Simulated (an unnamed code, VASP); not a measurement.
**Hf3Si2 in VASP and in the unnamed code**

```
CELL_PARAMETERS angstrom
6.83693 0.00000 0.00000
0.00000 6.83693 0.00000
0.00000 0.00000 3.60703
ATOMIC_POSITIONS crystal
Hf 0.67386 0.82614 0.50000
Hf 0.82614 0.32614 0.50000
Hf 0.32614 0.17386 0.50000
Hf 0.17386 0.67386 0.50000
Hf 0.50000 0.50000 0.00000
Hf 0.00000 0.00000 0.00000
Si 0.62381 0.12381 0.00000
Si 0.87619 0.62381 0.00000
Si 0.12381 0.37619 0.00000
Si 0.37619 0.87619 0.00000
```

Change from the starting cell: strain -0.0200 x Voigt [1, 1, 0, 0, 0, 0], atoms carried along.

Alike in both runs: task single point; functional PBEsol; k mesh 6 × 6 × 12; occupations gaussian, width 0.15 eV; no spin polarisation.

|  | VASP | unnamed code |
| --- | --- | --- |
| version | VASP 6.6.1 | unnamed code |
| potentials or method | VASP PAW PBE potentials, release 64 (Hf_pv, Si) | scalar-relativistic, plane waves, PAW |
| plane-wave cutoff (eV) | 520 | 420 |
| valence electrons in the cell | 76 | 172 |

|  | VASP | unnamed code | unnamed code less VASP |
| --- | --- | --- | --- |
| gap on the k mesh at the Fermi level (eV) | none | none | - |
| pressure (GPa) | 7.2 | 7.1 | -0.08 |
| traceless stress, the component that is largest in VASP (GPa) | -2.33 | -2.36 | -0.039 |
| rms of the force components (eV/Å) | 0.014 | 0.011 | -0.0038 |

VASP's potentials were made for PBE, not for PBEsol. Atom by atom the forces differ by 0.004 eV/Å (rms over components). A gap of «none» marks a metal or a gap that the smearing closes. VASP's potentials hold 76 valence electrons a cell and the unnamed code's 172, so a difference there can come from the potentials and not from the codes.

Spin-orbit coupling is off throughout.

Cost of the runs:

- unnamed code: 60 s of wall time on 2 threads of an Arm Neoverse V2, started by `dft run input.yaml --threads 2 --pin off --max-ram 5120MiB --backend cpu --events-out ev --progress --plain --runs-dir out`.

Each time is that of a single run on a shared host, so it is rough. A run may also have computed things that aren't shown. The unnamed code was a development build. These times show the scale of the cost.
